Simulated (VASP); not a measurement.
# TiWSe2S2 (an interface model) in VASP: single point with PBEsol

Aim: the single point of TiWSe2S2 (an interface model) with PBEsol.

Everything below comes from runs of VASP 6.6.1. Logs are shortened: lines on timing, memory, paths and dates and some standing lists are left out, and cuts for length are marked.

## Step 1: The cell of the first run

The cell holds layers of an interface, 6 atoms: a = 3.355 Å, b = 3.355 Å, c = 24.420 Å, α = 90.00°, β = 90.00°, γ = 120.00°.

## Step 2: Single point, PBEsol

INCAR reads:

```
PREC     = Accurate       # precision mode
ENCUT    = 400            # plane-wave cutoff, eV
EDIFF    = 1E-6           # SCF threshold, eV
ISMEAR   = 0              # smearing method
SIGMA    = 0.04           # smearing width, eV
LREAL    = False          # projectors in reciprocal space
LASPH    = True           # aspherical terms in the spheres
NELM     = 120            # most SCF steps
ALGO     = Normal         # electronic algorithm
ISIF     = 2              # what is computed and relaxed
LWAVE    = False          # write WAVECAR
LCHARG   = False          # write CHGCAR
LDIPOL   = True         
IDIPOL   = 3            
DIPOL    = 0.5 0.5 0.505
GGA      = PS             # functional
NBANDS   = 34             # bands
GGA_COMPAT= False        
NELMDL   = -8
```

KPOINTS reads:

```
Automatic mesh
0
Gamma
  12 12 1
```

POSCAR reads:

```
TiWSe2S2
1.0
    3.3554765203      0.0000000000      0.0000000000
   -1.6777382602      2.9059279084      0.0000000000
    0.0000000000      0.0000000000     24.4200000000
Se W S Ti
2 1 2 1
Direct
    0.6666666667      0.3333333333      0.3098342399
    0.6666666667      0.3333333333      0.4445516404
    0.3333333333      0.6666666667      0.3771816904
    0.3333333333      0.6666666667      0.5744894657
    0.0000000000      0.0000000000      0.6915513049
    0.6666666667      0.3333333333      0.6331041893
```

Potentials or basis: VASP PAW PBE potentials, release 64 (Se, W_sv, S, Ti_sv).

On the command line:

```console
$ cat potpaw_PBE.64/Se/POTCAR potpaw_PBE.64/W_sv/POTCAR potpaw_PBE.64/S/POTCAR potpaw_PBE.64/Ti_sv/POTCAR > POTCAR
$ mpirun -np 1 vasp_std > vasp.out
```

OUTCAR:

```text
PREC = Accurate
   ENCUT = 400
   EDIFF = 1E-6
   ISMEAR = 0
   LREAL = False
   LASPH = True
   NELM = 120
   ISIF = 2
   GGA = PS
   NELMDL = -8

 ion  position               nearest neighbor table
   1  0.667  0.333  0.310-   3 2.54   3 2.54   3 2.54
   2  0.667  0.333  0.445-   3 2.54   3 2.54   3 2.54
   3  0.333  0.667  0.377-   1 2.54   1 2.54   1 2.54   2 2.54   2 2.54   2 2.54
   4  0.333  0.667  0.574-   6 2.41   6 2.41   6 2.41
   5  0.000  0.000  0.692-   6 2.41   6 2.41   6 2.41
   6  0.667  0.333  0.633-   5 2.41   5 2.41   5 2.41   4 2.41   4 2.41   4 2.41

  LATTYP: Found a hexagonal cell.
 ALAT       =     3.3554765203
 C/A-ratio  =     7.2776548583

  Lattice vectors:

 A1 = (   3.3554765203,   0.0000000000,   0.0000000000)
 A2 = (  -1.6777382602,   2.9059279084,   0.0000000000)
 A3 = (   0.0000000000,   0.0000000000,  24.4200000000)

Analysis of symmetry for initial positions (statically):
=====================================================================
 Subroutine PRICEL returns:
 Original cell was already a primitive cell.

 Routine SETGRP: Setting up the symmetry group for a
 hexagonal supercell.

 Subroutine GETGRP returns: Found  6 space group operations
 (whereof  6 operations were pure point group operations)
 out of a pool of 24 trial point group operations.

The static configuration has the point symmetry C_3v.

Analysis of symmetry for dynamics (positions and initial velocities):
=====================================================================
 Subroutine PRICEL returns:
 Original cell was already a primitive cell.

 Routine SETGRP: Setting up the symmetry group for a
 hexagonal supercell.

 Subroutine GETGRP returns: Found  6 space group operations
 (whereof  6 operations were pure point group operations)
 out of a pool of 24 trial point group operations.

The dynamic configuration has the point symmetry C_3v.

 Subroutine INISYM returns: Found  6 space group operations
 (whereof  6 operations are pure point group operations),
 and found     1 'primitive' translations

----------------------------------------------------------------------------------------

                                     Primitive cell

  volume of cell :     238.1139

  direct lattice vectors                    reciprocal lattice vectors
     3.355476520  0.000000000  0.000000000     0.298020264  0.172062080  0.000000000
    -1.677738260  2.905927908  0.000000000     0.000000000  0.344124160  0.000000000
     0.000000000  0.000000000 24.420000000     0.000000000  0.000000000  0.040950041

  length of vectors
     3.355476520  3.355476520 24.420000000     0.344124160  0.344124160  0.040950041

  position of ions in fractional coordinates (direct lattice)
     0.666666667  0.333333333  0.309834240
     0.666666667  0.333333333  0.444551640
     0.333333333  0.666666667  0.377181690
     0.333333333  0.666666667  0.574489466
     0.000000000  0.000000000  0.691551305
     0.666666667  0.333333333  0.633104189

  ion indices of the primitive-cell ions
   primitive index   ion index
                 1           1
                 2           2
                 3           3
                 4           4
                 5           5
                 6           6

----------------------------------------------------------------------------------------

 KPOINTS: Automatic mesh

Automatic generation of k-mesh.
 Grid dimensions read from file:
 generate k-points for:   12   12    1

 Generating k-lattice:

  Cartesian coordinates                     Fractional coordinates (reciprocal lattice)
     0.024835022  0.014338507  0.000000000     0.083333333  0.000000000  0.000000000
     0.000000000  0.028677013  0.000000000     0.000000000  0.083333333  0.000000000
     0.000000000  0.000000000  0.040950041     0.000000000  0.000000000  1.000000000

  Length of vectors
     0.028677013  0.028677013  0.040950041

  Shift w.r.t. Gamma in fractional coordinates (k-lattice)
     0.000000000  0.000000000  0.000000000

 Subroutine IBZKPT returns following result:
 ===========================================

 Found     19 irreducible k-points:

 Following reciprocal coordinates:
            Coordinates               Weight
  0.000000  0.000000  0.000000      1.000000
  0.083333 -0.000000  0.000000      6.000000
  0.166667 -0.000000  0.000000      6.000000
  0.250000 -0.000000  0.000000      6.000000
  0.333333 -0.000000  0.000000      6.000000
  0.416667  0.000000  0.000000      6.000000
[... 11 lines left out ...]
  0.333333  0.250000  0.000000     12.000000
  0.333333  0.333333  0.000000      2.000000
   k-points           NKPTS =     19   k-points in BZ     NKDIM =     19   number of bands    NBANDS=     34
   number of dos      NEDOS =    301   number of ions     NIONS =      6
   total plane-waves  NPLWV =  92160
   dimension x,y,z NGX =    24 NGY =   24 NGZ =  160
   dimension x,y,z NGXF=    48 NGYF=   48 NGZF=  320
   ions per type =               2   1   2   1
   NGX,Y,Z   is equivalent  to a cutoff of  11.89, 11.89, 10.89 a.u.
   NGXF,Y,Z  is equivalent  to a cutoff of  23.78, 23.78, 21.78 a.u.
 SYSTEM =  unknown system
   PREC   = accura    normal or accurate (medium, high low for compatibility)
   ISTART =      0    job   : 0-new  1-cont  2-samecut
   ICHARG =      2    charge: 1-file 2-atom 10-const
   ISPIN  =      1    spin polarized calculation?
   LNONCOLLINEAR =      F non collinear calculations
   LSORBIT =      F    spin-orbit coupling
   LASPH  =      T    aspherical Exc in radial PAW
   ENCUT  =  400.0 eV  29.40 Ry    5.42 a.u.   5.47  5.47 39.82*2*pi/ulx,y,z
   NELM   =    120;   NELMIN=  2; NELMDL= -8     # of ELM steps
   EDIFF  = 0.1E-05   stopping-criterion for ELM
   LREAL  =      F    real-space projection
   EDIFFG = 0.1E-04   stopping-criterion for IOM
   NSW    =      0    number of steps for IOM
   IBRION =     -1    ionic relax: 0-MD 1-quasi-New 2-CG
   NFREE  =      0    steps in history (QN), initial steepest desc. (CG)
   ISIF   =      2    stress and relaxation
   ISYM   =      2    0-nonsym 1-usesym 2-fastsym
   POTIM  = 0.5000    time-step for ionic-motion
   TEBEG  =    0.0;   TEEND  =   0.0 temperature during run
   PSTRESS=    0.0 pullay stress
   NELECT =      50.0000    total number of electrons
   NUPDOWN=      -1.0000    fix difference up-down
   EMIN   =  10.00;   EMAX   =-10.00  energy-range for DOS
   EFERMI =   0.00;   METHOD = LEGACY
   ISMEAR =     0;   SIGMA  =   0.04  broadening in eV -4-tet -1-fermi 0-gaus
   EFERMI_NEDOS =   21; number of points for ismear=-14 and -15
   IALGO  =     38    algorithm
   IMIX   =      4    mixing-type and parameters
     AMIX     =   0.40;   BMIX     =  1.00
     AMIX_MAG =   1.60;   BMIX_MAG =  1.00
  volume/ion in A,a.u.               =      39.69       267.81
  Fermi-wavevector in a.u.,A,eV,Ry     =   0.973053  1.838804 12.882439  0.946833
  Thomas-Fermi vector in A             =   2.103402
   LORBIT       =      0    0 simple, 1 ext, 2 COOP (PROOUT), +10 PAW based schemes
   GGA     = PS    functional components
   LHFCALC =     F    Hartree Fock is set to
   AEXX    =    0.0000 exact exchange contribution
   IVDW    =     0    specifies the selected vdW correction
   LEPSILON=     F    determine dielectric tensor
   LRPA    =     F    only Hartree local field effects (RPA)
 non-spin polarized calculation
 Gauss-broadening in eV      SIGMA  =   0.04
  energy-cutoff  :      400.00
  volume of cell :      238.11
 maximum number of plane-waves:      4423
 NGX is ok and might be reduce to    24
   NGX = 11   NGY = 11   NGZ = 79

 dipolmoment           0.000000      0.000000     -0.001432 electrons x Angstroem

 number of electron      50.0000012 magnetization

 dipolmoment           0.000000      0.000000      0.030533 electrons x Angstroem

 Free energy of the ion-electron system (eV)
  ---------------------------------------------------
  ext. energy  EPLUGINS =         0.00000000
  ---------------------------------------------------
  free energy    TOTEN  =       -44.29547843 eV

  energy without entropy =      -44.29398451  energy(sigma->0) =      -44.29473147

 E-fermi :  -0.0326     XC(G=0):  -5.8263

 val. band max:       -0.0500551226   @ k =   0.3333   0.3333   0.0000
 cond. band min:      -0.0184252388   @ k =   0.0000   0.0000   0.0000
 fundamental gap:      0.0316298838
 Fermi energy:        -0.0326170542

 k-point     1 :       0.0000    0.0000    0.0000
  band No.  band energies     occupation
      1     -74.0616      2.00000
      2     -57.3488      2.00000
      3     -38.2601      2.00000
      4     -38.1998      2.00000
      5     -38.1998      2.00000
      6     -33.6963      2.00000
[... 26 lines left out ...]
     33       3.7307      0.00000
     34       3.7307      0.00000

 k-point     2 :       0.0833   -0.0000    0.0000
  band No.  band energies     occupation
      1     -74.0611      2.00000
      2     -57.3477      2.00000
      3     -38.2577      2.00000
      4     -38.2127      2.00000
      5     -38.2028      2.00000
      6     -33.6942      2.00000
[... 26 lines left out ...]
     33       3.4217      0.00000
     34       3.6621      0.00000

 k-point     3 :       0.1667   -0.0000    0.0000
  band No.  band energies     occupation
      1     -74.0597      2.00000
      2     -57.3448      2.00000
      3     -38.2509      2.00000
      4     -38.2478      2.00000
      5     -38.2111      2.00000
      6     -33.6886      2.00000
[... 26 lines left out ...]
     33       3.4081      0.00000
     34       3.5567      0.00000
[... 519 lines left out ...]
 k-point    18 :       0.3333    0.2500    0.0000
  band No.  band energies     occupation
      1     -74.0532      2.00000
      2     -57.3316      2.00000
      3     -38.3571      2.00000
      4     -38.2992      2.00000
      5     -38.2199      2.00000
      6     -33.7699      2.00000
[... 26 lines left out ...]
     33       3.7564      0.00000
     34       4.5970      0.00000

 k-point    19 :       0.3333    0.3333    0.0000
  band No.  band energies     occupation
      1     -74.0529      2.00000
      2     -57.3310      2.00000
      3     -38.3430      2.00000
      4     -38.3212      2.00000
      5     -38.2187      2.00000
      6     -33.7503      2.00000
[... 26 lines left out ...]
     33       3.4260      0.00000
     34       4.7289      0.00000

------------------------ aborting loop because EDIFF is reached ----------------------------------------

 vacuum level on the upper side and lower side of the slab       (xc-potential included)        -0.173        -0.577

  FORCE on cell =-STRESS in cart. coord.  units (eV):
  Direction    XX          YY          ZZ          XY          YZ          ZX
  --------------------------------------------------------------------------------------
  -------------------------------------------------------------------------------------
  Total       -2.3385741     -2.3385741      0.0425895      0.0000000     -0.0000000     -0.0000000
  in kB      -15.7353720    -15.7353720      0.2865685      0.0000000     -0.0000000     -0.0000000
  external PRESSURE =     -10.3947252 kB  Pullay stress =       0.0000000 kB

 VOLUME and BASIS-vectors are now :
 -----------------------------------------------------------------------------
  energy-cutoff  :      400.00
  volume of cell :      238.11
      direct lattice vectors                 reciprocal lattice vectors
     3.355476520  0.000000000  0.000000000     0.298020264  0.172062080  0.000000000
    -1.677738260  2.905927908  0.000000000     0.000000000  0.344124160  0.000000000
     0.000000000  0.000000000 24.420000000     0.000000000  0.000000000  0.040950041

 POSITION                                       TOTAL-FORCE (eV/Angst)
 -----------------------------------------------------------------------------------
      1.67774      0.96864      7.56615         0.000000      0.000000     -0.000778
      1.67774      0.96864     10.85595         0.000000     -0.000000      0.010789
     -0.00000      1.93729      9.21078        -0.000000      0.000000     -0.010839
     -0.00000      1.93729     14.02903        -0.000000      0.000000      0.036144
      0.00000      0.00000     16.88768         0.000000      0.000000     -0.055261
      1.67774      0.96864     15.46040         0.000000     -0.000000      0.019946
 -----------------------------------------------------------------------------------
    total drift:                                0.000000     -0.000000      0.004922

  FREE ENERGIE OF THE ION-ELECTRON SYSTEM (eV)
  ---------------------------------------------------
  free  energy   TOTEN  =       -44.2954784256 eV

  energy  without entropy=      -44.2939845098  energy(sigma->0) =      -44.29473147

 vacuum level on the upper side and lower side of the slab         5.378         4.928
```

Run time: 2.7 min. Hardware: 1 thread of Intel Xeon 8481C, shared host; peak memory 0.36 GiB.

What came out:

| Item | Value |
| --- | --- |
| Free energy | -44.2955 eV |
| Largest force | 0.055 eV/Å |
| Band gap on the k mesh | zero (bands 25 and 26 overlap by 0.15 eV) |

Forces on the atoms (eV/Å):
```
Se   0.000  0.000 -0.001
Se   0.000  0.000  0.011
W    0.000  0.000 -0.011
S    0.000  0.000  0.036
S    0.000  0.000 -0.055
Ti   0.000  0.000  0.020
```

Levels at points of the mesh, in eV from the Fermi level:
| k point | band 21 | band 22 | band 23 | band 24 | band 25 | band 26 | band 27 | band 28 | band 29 | band 30 |
| --- | --- | --- | --- | --- | --- | --- | --- | --- | --- | --- |
| (0.00, 0.00, 0.00) | -1.36 | -1.18 | 0.01 | 0.13 | 0.13 | 0.49 | 0.49 | 1.14 | 2.86 | 2.86 |
| (0.50, 0.00, 0.00) | -2.07 | -1.89 | -1.34 | -1.05 | -0.93 | -0.02 | 1.63 | 2.05 | 2.21 | 2.63 |

Caveat: the PAW data sets were made with another functional, which shifts forces and pressure a little; spin-orbit coupling is left out, which moves the levels of the heavy elements.

The gap in the log of VASP goes by the Fermi energy; the results here count the filled bands.